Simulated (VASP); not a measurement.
# CoBi (rocksalt type) (I4mm) in VASP: single point with PBE

Aim: the single point of CoBi (rocksalt type) with PBE.

Everything below comes from runs of VASP 6.6.1. Logs are shortened: lines on timing, memory, paths and dates and some standing lists are left out, and cuts for length are marked.

## (1) The cell of the first run

The structure is tetragonal, space group I4mm (No. 107). Conventional cell: a = 3.819 Å, b = 3.819 Å, c = 5.401 Å, α = 90.00°, β = 90.00°, γ = 90.00°. Co (site symmetry 4mm) has 6 Bi at 2.62 to 2.78 Å within 3.5 Å. Within 3.5 Å of Bi (site symmetry 4mm) lie 6 Co at 2.62 to 2.78 Å.

## (2) Single point, PBE, collinear spin, ferromagnetic start (atom 1 (Co) moved by [0.08, 0.0, 0.0] A)

Input file INCAR:

```
SYSTEM = CoBi
  PREC = Accurate
  ENCUT = 600
  EDIFF = 1E-6
  ISMEAR = -1
  SIGMA = 0.05
  LREAL = .FALSE.
  LASPH = .TRUE.
  NELM = 200
  ALGO = Normal
  ISIF = 2
  LWAVE = .FALSE.
  LCHARG = .TRUE.
  ISPIN = 2
  MAGMOM = 2 0
  LORBIT = 11
  LMAXMIX = 4
  GGA = PE
  LELF = .TRUE.
  LVHAR = .TRUE.
  NBANDS = 23
  GGA_COMPAT = .FALSE.
```

Input file KPOINTS:

```
Automatic mesh
0
G
  13 13 13
  0 0 0
```

Input file POSCAR:

```
CoBi
1.0
    0.0000000000      2.7003338955      2.7003338955
    2.7003338955      0.0000000000      2.7003338955
    2.7003338955      2.7003338955      0.0000000000
Co Bi
1 1
Direct
   -0.0148129830      0.0148129830      0.0148129830
    0.5000000000      0.5000000000      0.5000000000
```

Potentials or basis: VASP PAW PBE potentials, release 64 (Co, Bi_d).

Command:

```sh
$ cat potpaw_PBE.64/Co/POTCAR potpaw_PBE.64/Bi_d/POTCAR > POTCAR
$ mpirun -np 1 vasp_std > vasp.out
```

OUTCAR:

```text
SYSTEM = CoBi
   PREC = Accurate
   ENCUT = 600
   EDIFF = 1E-6
   ISMEAR = -1
   LREAL = .FALSE.
   LASPH = .TRUE.
   NELM = 200
   ISIF = 2
   ISPIN = 2
   LORBIT = 11
   GGA = PE

 ion  position               nearest neighbor table
   1  0.985  0.015  0.015-   2 2.62   2 2.70   2 2.70   2 2.70   2 2.70   2 2.78
   2  0.500  0.500  0.500-   1 2.62   1 2.70   1 2.70   1 2.70   1 2.70   1 2.78

  LATTYP: Found a face centered cubic cell.
 ALAT       =     5.4006677910

  Lattice vectors:

 A1 = (   0.0000000000,   2.7003338955,   2.7003338955)
 A2 = (   2.7003338955,   0.0000000000,   2.7003338955)
 A3 = (   2.7003338955,   2.7003338955,   0.0000000000)

Analysis of symmetry for initial positions (statically):
=====================================================================
 Subroutine PRICEL returns:
 Original cell was already a primitive cell.

 Routine SETGRP: Setting up the symmetry group for a
 face centered cubic supercell.

 Subroutine GETGRP returns: Found  8 space group operations
 (whereof  8 operations were pure point group operations)
 out of a pool of 48 trial point group operations.

The static configuration has the point symmetry C_4v.

Analysis of symmetry for dynamics (positions and initial velocities):
=====================================================================
 Subroutine PRICEL returns:
 Original cell was already a primitive cell.

 Routine SETGRP: Setting up the symmetry group for a
 face centered cubic supercell.

 Subroutine GETGRP returns: Found  8 space group operations
 (whereof  8 operations were pure point group operations)
 out of a pool of 48 trial point group operations.

The dynamic configuration has the point symmetry C_4v.

Analysis of structural, dynamic, and magnetic symmetry:
=====================================================================
 Subroutine PRICEL returns:
 Original cell was already a primitive cell.

 Routine SETGRP: Setting up the symmetry group for a
 face centered cubic supercell.

 Subroutine GETGRP returns: Found  8 space group operations
 (whereof  8 operations were pure point group operations)
 out of a pool of 48 trial point group operations.

The overall configuration has the point symmetry C_4v.

 Subroutine INISYM returns: Found  8 space group operations
 (whereof  8 operations are pure point group operations),
 and found     1 'primitive' translations

----------------------------------------------------------------------------------------

                                     Primitive cell

  volume of cell :      39.3806

  direct lattice vectors                    reciprocal lattice vectors
     0.000000000  2.700333896  2.700333896    -0.185162287  0.185162287  0.185162287
     2.700333896  0.000000000  2.700333896     0.185162287 -0.185162287  0.185162287
     2.700333896  2.700333896  0.000000000     0.185162287  0.185162287 -0.185162287

  length of vectors
     3.818848818  3.818848818  3.818848818     0.320710489  0.320710489  0.320710489

  position of ions in fractional coordinates (direct lattice)
     0.985187017  0.014812983  0.014812983
     0.500000000  0.500000000  0.500000000

  ion indices of the primitive-cell ions
   primitive index   ion index
                 1           1
                 2           2

----------------------------------------------------------------------------------------

 KPOINTS: Automatic mesh

Automatic generation of k-mesh.
 Grid dimensions read from file:
 generate k-points for:   13   13   13

 Generating k-lattice:

  Cartesian coordinates                     Fractional coordinates (reciprocal lattice)
    -0.014243253  0.014243253  0.014243253     0.076923077  0.000000000  0.000000000
     0.014243253 -0.014243253  0.014243253     0.000000000  0.076923077  0.000000000
     0.014243253  0.014243253 -0.014243253     0.000000000  0.000000000  0.076923077

  Length of vectors
     0.024670038  0.024670038  0.024670038

  Shift w.r.t. Gamma in fractional coordinates (k-lattice)
     0.000000000  0.000000000  0.000000000

 Subroutine IBZKPT returns following result:
 ===========================================

 Found    196 irreducible k-points:

 Following reciprocal coordinates:
            Coordinates               Weight
  0.000000  0.000000  0.000000      1.000000
  0.076923  0.000000  0.000000      8.000000
  0.153846  0.000000  0.000000      8.000000
  0.230769  0.000000  0.000000      8.000000
  0.307692  0.000000  0.000000      8.000000
  0.384615  0.000000  0.000000      8.000000
[... 16 lines left out ...]
  0.000000 -0.384615  0.076923      8.000000
 -0.307692  0.076923  0.000000     16.000000
 [... further k-points ...]
   k-points           NKPTS =    196   k-points in BZ     NKDIM =    196   number of bands    NBANDS=     23
   number of dos      NEDOS =    301   number of ions     NIONS =      2
   total plane-waves  NPLWV =  32768
   dimension x,y,z NGX =    32 NGY =   32 NGZ =   32
   dimension x,y,z NGXF=    64 NGYF=   64 NGZF=   64
   ions per type =               1   1
   NGX,Y,Z   is equivalent  to a cutoff of  13.93, 13.93, 13.93 a.u.
   NGXF,Y,Z  is equivalent  to a cutoff of  27.86, 27.86, 27.86 a.u.
 SYSTEM =  CoBi
   PREC   = accura    normal or accurate (medium, high low for compatibility)
   ISTART =      0    job   : 0-new  1-cont  2-samecut
   ICHARG =      2    charge: 1-file 2-atom 10-const
   ISPIN  =      2    spin polarized calculation?
   LNONCOLLINEAR =      F non collinear calculations
   LSORBIT =      F    spin-orbit coupling
   LASPH  =      T    aspherical Exc in radial PAW
   ENCUT  =  600.0 eV  44.10 Ry    6.64 a.u.   7.63  7.63  7.63*2*pi/ulx,y,z
   NELM   =    200;   NELMIN=  2; NELMDL= -5     # of ELM steps
   EDIFF  = 0.1E-05   stopping-criterion for ELM
   LREAL  =      F    real-space projection
   EDIFFG = 0.1E-04   stopping-criterion for IOM
   NSW    =      0    number of steps for IOM
   IBRION =     -1    ionic relax: 0-MD 1-quasi-New 2-CG
   NFREE  =      0    steps in history (QN), initial steepest desc. (CG)
   ISIF   =      2    stress and relaxation
   ISYM   =      2    0-nonsym 1-usesym 2-fastsym
   POTIM  = 0.5000    time-step for ionic-motion
   TEBEG  =    0.0;   TEEND  =   0.0 temperature during run
   PSTRESS=    0.0 pullay stress
   NELECT =      24.0000    total number of electrons
   NUPDOWN=      -1.0000    fix difference up-down
   EMIN   =  10.00;   EMAX   =-10.00  energy-range for DOS
   EFERMI =   0.00;   METHOD = LEGACY
   ISMEAR =    -1;   SIGMA  =   0.05  broadening in eV -4-tet -1-fermi 0-gaus
   EFERMI_NEDOS =   21; number of points for ismear=-14 and -15
   IALGO  =     38    algorithm
   IMIX   =      4    mixing-type and parameters
     AMIX     =   0.40;   BMIX     =  1.00
     AMIX_MAG =   1.60;   BMIX_MAG =  1.00
  volume/ion in A,a.u.               =      19.69       132.88
  Fermi-wavevector in a.u.,A,eV,Ry     =   1.387984  2.622909 26.211616  1.926499
  Thomas-Fermi vector in A             =   2.512153
   LORBIT       =     11    0 simple, 1 ext, 2 COOP (PROOUT), +10 PAW based schemes
   GGA     = PE    functional components
   LHFCALC =     F    Hartree Fock is set to
   AEXX    =    0.0000 exact exchange contribution
   IVDW    =     0    specifies the selected vdW correction
   LEPSILON=     F    determine dielectric tensor
   LRPA    =     F    only Hartree local field effects (RPA)
 spin polarized calculation
  energy-cutoff  :      600.00
  volume of cell :       39.38
 maximum number of plane-waves:      1363
   NGX = 15   NGY = 15   NGZ = 15

 number of electron      24.0000003 magnetization       0.5224784

 Free energy of the ion-electron system (eV)
  ---------------------------------------------------
  ext. energy  EPLUGINS =         0.00000000
  ---------------------------------------------------
  free energy    TOTEN  =        -9.83791653 eV

  energy without entropy =       -9.82184302  energy(sigma->0) =       -9.82987978

 E-fermi :   8.9536     XC(G=0): -11.4362

 val. band max:        8.9483255377   @ k =   0.4615   0.3846   0.0769
 cond. band min:       8.9569118479   @ k =  -0.2308   0.3846   0.1538
 fundamental gap:      0.0085863102
 Fermi energy:         8.9535742016

 spin component 1

 k-point     1 :       0.0000    0.0000    0.0000
  band No.  band energies     occupation
      1     -13.6639      1.00000
      2     -13.6628      1.00000
      3     -13.6294      1.00000
      4     -13.6292      1.00000
      5     -13.6292      1.00000
      6      -4.0902      1.00000
[... 15 lines left out ...]
     22      19.2989      0.00000
     23      23.4406      0.00000

 k-point     2 :       0.0769    0.0000    0.0000
  band No.  band energies     occupation
      1     -13.6632      1.00000
      2     -13.6621      1.00000
      3     -13.6285      1.00000
      4     -13.6266      1.00000
      5     -13.6265      1.00000
      6      -4.0069      1.00000
[... 564 lines left out ...]
 k-point    24 :      -0.3077    0.0769    0.0000
  band No.  band energies     occupation
      1     -13.6631      1.00000
      2     -13.6608      1.00000
      3     -13.6191      1.00000
      4     -13.5889      1.00000
      5     -13.5820      1.00000
      6      -2.6202      1.00000
[... 15 lines left out ...]
     22      26.4806      0.00000
     23      26.9685      0.00000

 [... further k-points ...]

 spin component 2

 k-point     1 :       0.0000    0.0000    0.0000
  band No.  band energies     occupation
      1     -13.6674      1.00000
      2     -13.6660      1.00000
      3     -13.6339      1.00000
      4     -13.6338      1.00000
      5     -13.6338      1.00000
      6      -4.1113      1.00000
[... 15 lines left out ...]
     22      19.3468      0.00000
     23      23.5204      0.00000

 k-point     2 :       0.0769    0.0000    0.0000
  band No.  band energies     occupation
      1     -13.6668      1.00000
      2     -13.6654      1.00000
      3     -13.6331      1.00000
      4     -13.6312      1.00000
      5     -13.6311      1.00000
      6      -4.0282      1.00000
[... 564 lines left out ...]
 k-point    24 :      -0.3077    0.0769    0.0000
  band No.  band energies     occupation
      1     -13.6668      1.00000
      2     -13.6646      1.00000
      3     -13.6237      1.00000
      4     -13.5933      1.00000
      5     -13.5862      1.00000
      6      -2.6464      1.00000
[... 15 lines left out ...]
     22      26.4766      0.00000
     23      26.9535      0.00000

 [... further k-points ...]
[... 5 lines left out ...]
  --------------------------------------------------------------------------------------
  -------------------------------------------------------------------------------------
  Total        0.1905878     -0.0367537     -0.0367537     -0.0000000     -0.0000000      0.0000000
  in kB        7.7539555     -1.4953024     -1.4953024     -0.0000000     -0.0000000      0.0000000
  external PRESSURE =       1.5877835 kB  Pullay stress =       0.0000000 kB

 VOLUME and BASIS-vectors are now :
 -----------------------------------------------------------------------------
  energy-cutoff  :      600.00
  volume of cell :       39.38
      direct lattice vectors                 reciprocal lattice vectors
     0.000000000  2.700333896  2.700333896    -0.185162287  0.185162287  0.185162287
     2.700333896  0.000000000  2.700333896     0.185162287 -0.185162287  0.185162287
     2.700333896  2.700333896  0.000000000     0.185162287  0.185162287 -0.185162287

 POSITION                                       TOTAL-FORCE (eV/Angst)
 -----------------------------------------------------------------------------------
      0.08000      2.70033      2.70033        -0.250866      0.000000      0.000000
      2.70033      2.70033      2.70033         0.250866      0.000000      0.000000
 -----------------------------------------------------------------------------------
    total drift:                                0.000059      0.000000      0.000000

  FREE ENERGIE OF THE ION-ELECTRON SYSTEM (eV)
  ---------------------------------------------------
  free  energy   TOTEN  =        -9.8379165316 eV

  energy  without entropy=       -9.8218430230  energy(sigma->0) =       -9.82987978

 total charge

# of ion       s       p       d       tot
------------------------------------------
    1        0.399   0.282   7.488   8.169
    2        1.459   1.489   9.949  12.897
--------------------------------------------------
tot          1.858   1.771  17.437  21.066

 magnetization (x)

# of ion       s       p       d       tot
------------------------------------------
    1        0.023   0.002   0.543   0.568
    2        0.010  -0.046   0.005  -0.031
--------------------------------------------------
tot          0.033  -0.044   0.549   0.537
```

Run time: 5.9 min. Hardware: 1 thread of Oxide Virtual Turin-like, shared host; peak memory 0.43 GiB.

Results:

| Quantity | Value |
| --- | --- |
| Free energy | -9.8379 eV |
| Pressure | 0.2 GPa |
| Largest force | 0.251 eV/Å |
| Net moment | 0.52 μB per cell |
| Site moments | Co +0.57; Bi -0.03 μB |
| Valence electrons inside the program's atomic spheres | Co 8.17; Bi 12.90 |

Forces on the atoms (eV/Å):
```
Co  -0.251  0.000  0.000
Bi   0.251  0.000  0.000
```

Stress tensor (GPa, compression positive):
```
 0.78  0.00  0.00
 0.00 -0.15  0.00
 0.00  0.00 -0.15
```

Caveat: the cell differs from its parent crystal (atom 1 (Co) moved by [0.08, 0.0, 0.0] A); spin-orbit coupling is left out, which moves the levels of the heavy elements.
